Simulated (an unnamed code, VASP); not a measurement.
## Two plane-wave programs on AlNi3

```
CELL_PARAMETERS angstrom
0.00000 2.79841 2.79841
2.79841 0.00000 2.79841
2.79841 2.79841 0.00000
ATOMIC_POSITIONS crystal
Al 0.48780 0.51220 0.51220
Ni 0.23940 0.26060 0.26060
Ni 0.02680 0.97320 0.97320
Ni 0.73940 0.76060 0.76060
```

Change from the starting cell: mode 7 (244.2 1/cm) frozen in, largest displacement -0.150 Å.

Alike in both runs: task single point; functional PBEsol; k mesh 14 × 14 × 14; occupations gaussian, width 0.15 eV; no spin polarisation.

|  | VASP | unnamed code |
| --- | --- | --- |
| version | VASP 6.6.1 | unnamed code |
| potentials or method | VASP PAW PBE potentials, release 64 (Al, Ni) | scalar-relativistic, plane waves, PAW |
| plane-wave cutoff (eV) | 520 | 420 |
| valence electrons in the cell | 33 | 57 |

|  | VASP | unnamed code | unnamed code less VASP |
| --- | --- | --- | --- |
| gap on the k mesh at the Fermi level (eV) | none | none | - |
| pressure (GPa) | 2.8 | 2.8 | +0.05 |
| traceless stress, the component that is largest in VASP (GPa) | -0.73 | -0.75 | -0.020 |
| rms of the force components (eV/Å) | 0.668 | 0.673 | +0.0049 |

VASP's potentials were made for PBE, not for PBEsol. Atom by atom the forces differ by 0.005 eV/Å (rms over components). A gap of «none» marks a metal or a gap that the smearing closes. VASP's potentials hold 33 valence electrons a cell and the unnamed code's 57, so a difference there can come from the potentials and not from the codes.

How long it took:

|  | VASP | unnamed code |
| --- | --- | --- |
| wall time | not given | 17 s |
| run on | 1 core | 2 threads |
| processor | AMD EPYC 9R45 (Zen 5) | Intel Xeon Platinum 8488C (Sapphire Rapids) |
| launch command | `mpirun -np 1 vasp_std > vasp.out` | `dft run input.yaml --threads 2 --pin off --max-ram 5120MiB --backend cpu --events-out ev --progress --plain --runs-dir out` |

Each time is that of a single run on a shared host, so it is rough. A run may also have computed things that aren't shown. The unnamed code was a development build.
